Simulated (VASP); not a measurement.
# Ga (Fm-3m) in VASP: a series of runs

The runs below take Ga through electric field gradients, with PBE.

Program: VASP 6.6.1. These are calculated values, not measurements. Logs are shortened: lines on timing, memory, paths and dates and some standing lists are left out, and cuts for length are marked.

## Step 1: The cell of the first run

Symmetry: Fm-3m, No. 225, cubic system. Conventional cell: a = 4.318 Å, b = 4.318 Å, c = 4.318 Å, α = 90.00°, β = 90.00°, γ = 90.00°. Ga (site symmetry m-3m) has 12 Ga at 3.05 Å within 4.0 Å.

## Step 2: Electric field gradients, PBE (volume scaled by 1.06)

Input file INCAR:

```
PREC     = Accurate       # precision mode
ENCUT    = 520            # plane-wave cutoff, eV
EDIFF    = 1E-8           # SCF threshold, eV
ISMEAR   = -1             # smearing method
SIGMA    = 0.05           # smearing width, eV
LREAL    = F              # projectors in reciprocal space
LASPH    = T              # aspherical terms in the spheres
NELM     = 60             # most SCF steps
ALGO     = Normal         # electronic algorithm
ISIF     = 2              # what is computed and relaxed
LWAVE    = F              # write WAVECAR
LCHARG   = F              # write CHGCAR
GGA      = PE             # functional
LEFG     = T            
NBANDS   = 12             # bands
```

Input file KPOINTS:

```
Automatic mesh
0
Gamma
  17 17 17
```

Input file POSCAR:

```
Ga
1.0
    0.0000000000      2.1589443897      2.1589443897
    2.1589443897      0.0000000000      2.1589443897
    2.1589443897      2.1589443897      0.0000000000
Ga
1
Direct
    0.0000000000      0.0000000000      0.0000000000
```

Potentials or basis: VASP PAW PBE potentials, release 64 (Ga_d).

Started as:

```
> cat potpaw_PBE.64/Ga_d/POTCAR > POTCAR
> mpirun -np 1 vasp_std > vasp.out
```

OUTCAR:

```text
PREC = Accurate
   ENCUT = 520
   EDIFF = 1E-8
   ISMEAR = -1
   LREAL = F
   LASPH = T
   NELM = 60
   ISIF = 2
   GGA = PE

 ion  position               nearest neighbor table
   1  0.000  0.000  0.000-

  LATTYP: Found a face centered cubic cell.
 ALAT       =     4.3178887794

  Lattice vectors:

 A1 = (   0.0000000000,   2.1589443897,   2.1589443897)
 A2 = (   2.1589443897,   0.0000000000,   2.1589443897)
 A3 = (   2.1589443897,   2.1589443897,   0.0000000000)

Analysis of symmetry for initial positions (statically):
=====================================================================
 Subroutine PRICEL returns:
 Original cell was already a primitive cell.

 Routine SETGRP: Setting up the symmetry group for a
 face centered cubic supercell.

 Subroutine GETGRP returns: Found 48 space group operations
 (whereof 48 operations were pure point group operations)
 out of a pool of 48 trial point group operations.

The static configuration has the point symmetry O_h .

Analysis of symmetry for dynamics (positions and initial velocities):
=====================================================================
 Subroutine PRICEL returns:
 Original cell was already a primitive cell.

 Routine SETGRP: Setting up the symmetry group for a
 face centered cubic supercell.

 Subroutine GETGRP returns: Found 48 space group operations
 (whereof 48 operations were pure point group operations)
 out of a pool of 48 trial point group operations.

The dynamic configuration has the point symmetry O_h .

 Subroutine INISYM returns: Found 48 space group operations
 (whereof 48 operations are pure point group operations),
 and found     1 'primitive' translations

----------------------------------------------------------------------------------------

                                     Primitive cell

  volume of cell :      20.1259

  direct lattice vectors                    reciprocal lattice vectors
     0.000000000  2.158944390  2.158944390    -0.231594664  0.231594664  0.231594664
     2.158944390  0.000000000  2.158944390     0.231594664 -0.231594664  0.231594664
     2.158944390  2.158944390  0.000000000     0.231594664  0.231594664 -0.231594664

  length of vectors
     3.053208436  3.053208436  3.053208436     0.401133724  0.401133724  0.401133724

  position of ions in fractional coordinates (direct lattice)
     0.000000000  0.000000000  0.000000000

  ion indices of the primitive-cell ions
   primitive index   ion index
                 1           1

----------------------------------------------------------------------------------------

 KPOINTS: Automatic mesh

Automatic generation of k-mesh.
 Grid dimensions read from file:
 generate k-points for:   17   17   17

 Generating k-lattice:

  Cartesian coordinates                     Fractional coordinates (reciprocal lattice)
    -0.013623216  0.013623216  0.013623216     0.058823529  0.000000000  0.000000000
     0.013623216 -0.013623216  0.013623216     0.000000000  0.058823529  0.000000000
     0.013623216  0.013623216 -0.013623216     0.000000000  0.000000000  0.058823529

  Length of vectors
     0.023596101  0.023596101  0.023596101

  Shift w.r.t. Gamma in fractional coordinates (k-lattice)
     0.000000000  0.000000000  0.000000000

 Subroutine IBZKPT returns following result:
 ===========================================

 Found    165 irreducible k-points:

 Following reciprocal coordinates:
            Coordinates               Weight
  0.000000  0.000000  0.000000      1.000000
  0.058824  0.000000  0.000000      8.000000
  0.117647  0.000000  0.000000      8.000000
  0.176471  0.000000  0.000000      8.000000
  0.235294  0.000000  0.000000      8.000000
  0.294118  0.000000  0.000000      8.000000
[... 16 lines left out ...]
 -0.176471  0.058824  0.000000     24.000000
 -0.117647  0.058824  0.000000     24.000000
 [... further k-points ...]
   k-points           NKPTS =    165   k-points in BZ     NKDIM =    165   number of bands    NBANDS=     12
   number of dos      NEDOS =    301   number of ions     NIONS =      1
   total plane-waves  NPLWV =  13824
   dimension x,y,z NGX =    24 NGY =   24 NGZ =   24
   dimension x,y,z NGXF=    48 NGYF=   48 NGZF=   48
   ions per type =               1
   NGX,Y,Z   is equivalent  to a cutoff of  13.07, 13.07, 13.07 a.u.
   NGXF,Y,Z  is equivalent  to a cutoff of  26.14, 26.14, 26.14 a.u.
 SYSTEM =  unknown system
   PREC   = accura    normal or accurate (medium, high low for compatibility)
   ISTART =      0    job   : 0-new  1-cont  2-samecut
   ICHARG =      2    charge: 1-file 2-atom 10-const
   ISPIN  =      1    spin polarized calculation?
   LNONCOLLINEAR =      F non collinear calculations
   LSORBIT =      F    spin-orbit coupling
   LASPH  =      T    aspherical Exc in radial PAW
   ENCUT  =  520.0 eV  38.22 Ry    6.18 a.u.   5.68  5.68  5.68*2*pi/ulx,y,z
   NELM   =     60;   NELMIN=  2; NELMDL= -5     # of ELM steps
   EDIFF  = 0.1E-07   stopping-criterion for ELM
   LREAL  =      F    real-space projection
   EDIFFG = 0.1E-06   stopping-criterion for IOM
   NSW    =      0    number of steps for IOM
   IBRION =     -1    ionic relax: 0-MD 1-quasi-New 2-CG
   NFREE  =      0    steps in history (QN), initial steepest desc. (CG)
   ISIF   =      2    stress and relaxation
   ISYM   =      2    0-nonsym 1-usesym 2-fastsym
   POTIM  = 0.5000    time-step for ionic-motion
   TEBEG  =    0.0;   TEEND  =   0.0 temperature during run
   PSTRESS=    0.0 pullay stress
   NELECT =      13.0000    total number of electrons
   NUPDOWN=      -1.0000    fix difference up-down
   EMIN   =  10.00;   EMAX   =-10.00  energy-range for DOS
   EFERMI =   0.00;   METHOD = LEGACY
   ISMEAR =    -1;   SIGMA  =   0.05  broadening in eV -4-tet -1-fermi 0-gaus
   EFERMI_NEDOS =   21; number of points for ismear=-14 and -15
   IALGO  =     38    algorithm
   IMIX   =      4    mixing-type and parameters
     AMIX     =   0.40;   BMIX     =  1.00
     AMIX_MAG =   1.60;   BMIX_MAG =  1.00
  volume/ion in A,a.u.               =      20.13       135.82
  Fermi-wavevector in a.u.,A,eV,Ry     =   1.415157  2.674258 27.247954  2.002668
  Thomas-Fermi vector in A             =   2.536624
   LORBIT       =      0    0 simple, 1 ext, 2 COOP (PROOUT), +10 PAW based schemes
   GGA     = PE    functional components
[... 5 lines left out ...]
 non-spin polarized calculation
  energy-cutoff  :      520.00
  volume of cell :       20.13
 maximum number of plane-waves:       556
   NGX = 11   NGY = 11   NGZ = 11

 number of electron      12.9999993 magnetization

 Free energy of the ion-electron system (eV)
  ---------------------------------------------------
  ext. energy  EPLUGINS =         0.00000000
  ---------------------------------------------------
  free energy    TOTEN  =        -2.87960525 eV

  energy without entropy =       -2.87669258  energy(sigma->0) =       -2.87814892

 E-fermi :   4.9509     XC(G=0): -10.7014

 val. band max:        4.9399760196   @ k =  -0.2941   0.3529   0.0588
 cond. band min:       5.0004648703   @ k =  -0.2941   0.3529   0.0588
 fundamental gap:      0.0604888508
 Fermi energy:         4.9509199258

 k-point     1 :       0.0000    0.0000    0.0000
  band No.  band energies     occupation
      1      -9.8725      2.00000
      2      -9.8725      2.00000
      3      -9.8725      2.00000
      4      -9.7709      2.00000
      5      -9.7709      2.00000
      6      -5.5882      2.00000
      7      16.4950      0.00000
      8      16.4951      0.00000
      9      16.4951      0.00000
     10      20.4557      0.00000
     11      20.4921      0.00000
     12      20.4921      0.00000

 k-point     2 :       0.0588    0.0000    0.0000
  band No.  band energies     occupation
      1      -9.8733      2.00000
      2      -9.8689      2.00000
      3      -9.8689      2.00000
      4      -9.7714      2.00000
      5      -9.7714      2.00000
      6      -5.5035      2.00000
      7      15.4565      0.00000
      8      16.3256      0.00000
      9      16.3256      0.00000
     10      19.4728      0.00000
     11      20.7770      0.00000
     12      20.7770      0.00000
[... 316 lines left out ...]
 k-point    24 :      -0.1176    0.0588    0.0000
  band No.  band energies     occupation
      1      -9.8797      2.00000
      2      -9.8543      2.00000
      3      -9.8517      2.00000
      4      -9.7797      2.00000
      5      -9.7636      2.00000
      6      -5.0500      2.00000
      7      12.6698      0.00000
      8      14.3262      0.00000
      9      16.4594      0.00000
     10      19.2685      0.00000
     11      21.0819      0.00000
     12      22.2584      0.00000

 [... further k-points ...]

------------------------ aborting loop because EDIFF is reached ----------------------------------------

  FORCE on cell =-STRESS in cart. coord.  units (eV):
  Direction    XX          YY          ZZ          XY          YZ          ZX
  --------------------------------------------------------------------------------------
  -------------------------------------------------------------------------------------
  Total       -0.2976285     -0.2976285     -0.2976285      0.0000000     -0.0000000      0.0000000
  in kB      -23.6935817    -23.6935817    -23.6935817      0.0000000     -0.0000000      0.0000000
  external PRESSURE =     -23.6935817 kB  Pullay stress =       0.0000000 kB

 VOLUME and BASIS-vectors are now :
 -----------------------------------------------------------------------------
  energy-cutoff  :      520.00
  volume of cell :       20.13
      direct lattice vectors                 reciprocal lattice vectors
     0.000000000  2.158944390  2.158944390    -0.231594664  0.231594664  0.231594664
     2.158944390  0.000000000  2.158944390     0.231594664 -0.231594664  0.231594664
     2.158944390  2.158944390  0.000000000     0.231594664  0.231594664 -0.231594664

 POSITION                                       TOTAL-FORCE (eV/Angst)
 -----------------------------------------------------------------------------------
      0.00000      0.00000      0.00000         0.000000      0.000000      0.000000
 -----------------------------------------------------------------------------------
    total drift:                               -0.000000      0.000000     -0.000000

  FREE ENERGIE OF THE ION-ELECTRON SYSTEM (eV)
  ---------------------------------------------------
  free  energy   TOTEN  =        -2.8796052525 eV

  energy  without entropy=       -2.8766925806  energy(sigma->0) =       -2.87814892

 Electric field gradients (V/A^2)
---------------------------------------------------------------------
 ion       V_xx      V_yy      V_zz      V_xy      V_xz      V_yz
---------------------------------------------------------------------
   1       0.000     0.000    -0.000     0.000     0.000     0.000
---------------------------------------------------------------------

 Electric field gradients after diagonalization (V/A^2)
 (convention: |V_zz| > |V_xx| > |V_yy|)
----------------------------------------------------------------------
 ion       V_xx      V_yy      V_zz     asymmetry (V_yy - V_xx)/ V_zz
----------------------------------------------------------------------
   1      -0.000    -0.000     0.000       0.000
----------------------------------------------------------------------

           NMR quadrupolar parameters

 Cq : quadrupolar parameter    Cq=e*Q*V_zz/h
 eta: asymmetry parameters     (V_yy - V_xx)/ V_zz
 Q  : nuclear electric quadrupole moment in mb (millibarn)
----------------------------------------------------------------------
 ion       Cq(MHz)       eta       Q (mb)
----------------------------------------------------------------------
   1       0.000       0.000       1.000
----------------------------------------------------------------------
```

Run time: 24 s. Hardware: 1 thread of Intel Xeon Platinum 8488C (Sapphire Rapids), shared host; peak memory 0.16 GiB.

Results:

* Free energy: -2.8796 eV
* Pressure: -2.4 GPa

Caveat: without QUAD_EFG the Cq values of the log hold for a quadrupole moment of 1 mb, not for the nuclei.

## Step 3: Electric field gradients, PBE (volume scaled by 1.06)

Input file INCAR:

```
SYSTEM = Ga
ALGO = Normal
EDIFF = 1E-8
ENCUT = 520
GGA = PE
ISIF = 2
ISMEAR = -1
LASPH = .True.
LCHARG = .False.
LEFG = .True.
LREAL = .False.
LWAVE = .False.
NBANDS = 12
NELM = 80
PREC = Accurate
SIGMA = 0.05
```

Input file KPOINTS:

```
k-points
0
Gamma
  17 17 17
  0 0 0
```

POSCAR is that of step 2.

Potentials or basis: VASP PAW PBE potentials, release 64 (Ga_d).

Started as:

```
> cat potpaw_PBE.64/Ga_d/POTCAR > POTCAR
> mpirun -np 1 vasp_std > vasp.out
```

OUTCAR:

```text
SYSTEM = Ga
   EDIFF = 1E-8
   ENCUT = 520
   GGA = PE
   ISIF = 2
   ISMEAR = -1
   LASPH = .True.
   LREAL = .False.
   NELM = 80
   PREC = Accurate

 ion  position               nearest neighbor table
   1  0.000  0.000  0.000-

  LATTYP: Found a face centered cubic cell.
 ALAT       =     4.3178887794

  Lattice vectors:

 A1 = (   0.0000000000,   2.1589443897,   2.1589443897)
 A2 = (   2.1589443897,   0.0000000000,   2.1589443897)
 A3 = (   2.1589443897,   2.1589443897,   0.0000000000)

Analysis of symmetry for initial positions (statically):
=====================================================================
 Subroutine PRICEL returns:
 Original cell was already a primitive cell.

 Routine SETGRP: Setting up the symmetry group for a
 face centered cubic supercell.

 Subroutine GETGRP returns: Found 48 space group operations
 (whereof 48 operations were pure point group operations)
 out of a pool of 48 trial point group operations.

The static configuration has the point symmetry O_h .

Analysis of symmetry for dynamics (positions and initial velocities):
=====================================================================
 Subroutine PRICEL returns:
 Original cell was already a primitive cell.

 Routine SETGRP: Setting up the symmetry group for a
 face centered cubic supercell.

 Subroutine GETGRP returns: Found 48 space group operations
 (whereof 48 operations were pure point group operations)
 out of a pool of 48 trial point group operations.

The dynamic configuration has the point symmetry O_h .
[... 159 lines left out ...]
      7      16.4950      0.00000
      8      16.4951      0.00000
      9      16.4951      0.00000
     10      20.4557      0.00000
     11      20.4921      0.00000
     12      20.4921      0.00000
[... 331 lines left out ...]
 k-point    24 :      -0.1176    0.0588    0.0000
  band No.  band energies     occupation
      1      -9.8797      2.00000
      2      -9.8543      2.00000
      3      -9.8517      2.00000
      4      -9.7797      2.00000
      5      -9.7636      2.00000
      6      -5.0500      2.00000
      7      12.6698      0.00000
      8      14.3262      0.00000
      9      16.4594      0.00000
     10      19.2685      0.00000
     11      21.0819      0.00000
     12      22.2584      0.00000

 [... further k-points ...]

------------------------ aborting loop because EDIFF is reached ----------------------------------------

  FORCE on cell =-STRESS in cart. coord.  units (eV):
  Direction    XX          YY          ZZ          XY          YZ          ZX
  --------------------------------------------------------------------------------------
  -------------------------------------------------------------------------------------
  Total       -0.2976285     -0.2976285     -0.2976285      0.0000000     -0.0000000      0.0000000
  in kB      -23.6935817    -23.6935817    -23.6935817      0.0000000     -0.0000000      0.0000000
  external PRESSURE =     -23.6935817 kB  Pullay stress =       0.0000000 kB

 VOLUME and BASIS-vectors are now :
 -----------------------------------------------------------------------------
  energy-cutoff  :      520.00
  volume of cell :       20.13
      direct lattice vectors                 reciprocal lattice vectors
     0.000000000  2.158944390  2.158944390    -0.231594664  0.231594664  0.231594664
     2.158944390  0.000000000  2.158944390     0.231594664 -0.231594664  0.231594664
     2.158944390  2.158944390  0.000000000     0.231594664  0.231594664 -0.231594664

 POSITION                                       TOTAL-FORCE (eV/Angst)
 -----------------------------------------------------------------------------------
      0.00000      0.00000      0.00000         0.000000      0.000000      0.000000
 -----------------------------------------------------------------------------------
    total drift:                               -0.000000      0.000000     -0.000000

  FREE ENERGIE OF THE ION-ELECTRON SYSTEM (eV)
  ---------------------------------------------------
  free  energy   TOTEN  =        -2.8796052525 eV

  energy  without entropy=       -2.8766925806  energy(sigma->0) =       -2.87814892

 Electric field gradients (V/A^2)
---------------------------------------------------------------------
 ion       V_xx      V_yy      V_zz      V_xy      V_xz      V_yz
---------------------------------------------------------------------
   1       0.000     0.000    -0.000     0.000     0.000     0.000
---------------------------------------------------------------------

 Electric field gradients after diagonalization (V/A^2)
 (convention: |V_zz| > |V_xx| > |V_yy|)
----------------------------------------------------------------------
 ion       V_xx      V_yy      V_zz     asymmetry (V_yy - V_xx)/ V_zz
----------------------------------------------------------------------
   1      -0.000    -0.000     0.000       0.000
----------------------------------------------------------------------

           NMR quadrupolar parameters

 Cq : quadrupolar parameter    Cq=e*Q*V_zz/h
 eta: asymmetry parameters     (V_yy - V_xx)/ V_zz
 Q  : nuclear electric quadrupole moment in mb (millibarn)
----------------------------------------------------------------------
 ion       Cq(MHz)       eta       Q (mb)
----------------------------------------------------------------------
   1       0.000       0.000       1.000
----------------------------------------------------------------------
```

OSZICAR:

```text
N       E                     dE             d eps       ncg     rms          rms(c)
DAV:   1     0.467829119059E+02    0.46783E+02   -0.66895E+03  4160   0.183E+03
DAV:   2    -0.416993660724E+00   -0.47200E+02   -0.45297E+02  4228   0.277E+02
DAV:   3    -0.288152668180E+01   -0.24645E+01   -0.24595E+01  4556   0.482E+01
DAV:   4    -0.290307784150E+01   -0.21551E-01   -0.21549E-01  4636   0.497E+00
DAV:   5    -0.290330355984E+01   -0.22572E-03   -0.22571E-03  4772   0.486E-01    0.755E-01
DAV:   6    -0.288443778800E+01    0.18866E-01   -0.29668E-02  4972   0.333E+00    0.392E-01
DAV:   7    -0.288005998033E+01    0.43778E-02   -0.60501E-03  5956   0.123E+00    0.109E-01
DAV:   8    -0.287960006219E+01    0.45992E-03   -0.57734E-04  4716   0.431E-01    0.870E-03
DAV:   9    -0.287960488308E+01   -0.48209E-05   -0.57719E-06  5688   0.337E-02    0.294E-03
DAV:  10    -0.287960541204E+01   -0.52896E-06   -0.21463E-07  4692   0.594E-03    0.365E-04
DAV:  11    -0.287960527812E+01    0.13392E-06   -0.67383E-09  3448   0.132E-03    0.862E-05
DAV:  12    -0.287960524810E+01    0.30024E-07   -0.92203E-10  2780   0.384E-04    0.107E-05
DAV:  13    -0.287960525246E+01   -0.43601E-08   -0.25567E-10  2532   0.188E-04
   1 F= -.28796053E+01 E0= -.28781489E+01  d E =-.291267E-02
```

It took 23 s on 1 thread of Intel Xeon Platinum 8488C (Sapphire Rapids), shared host; peak memory 0.16 GiB.

Results:

```yaml
Free_energy: -2.8796 eV
Pressure: -2.4 GPa
```

Levels at points of the mesh, in eV from the Fermi level:
```
           k point  band 3  band 4  band 5  band 6  band 7  band 8  band 9  band 10
(0.00, 0.00, 0.00)  -14.82  -14.72  -14.72  -10.54   11.54   11.54   11.54    15.50
```

Caveat: without QUAD_EFG the Cq values of the log hold for a quadrupole moment of 1 mb, not for the nuclei.
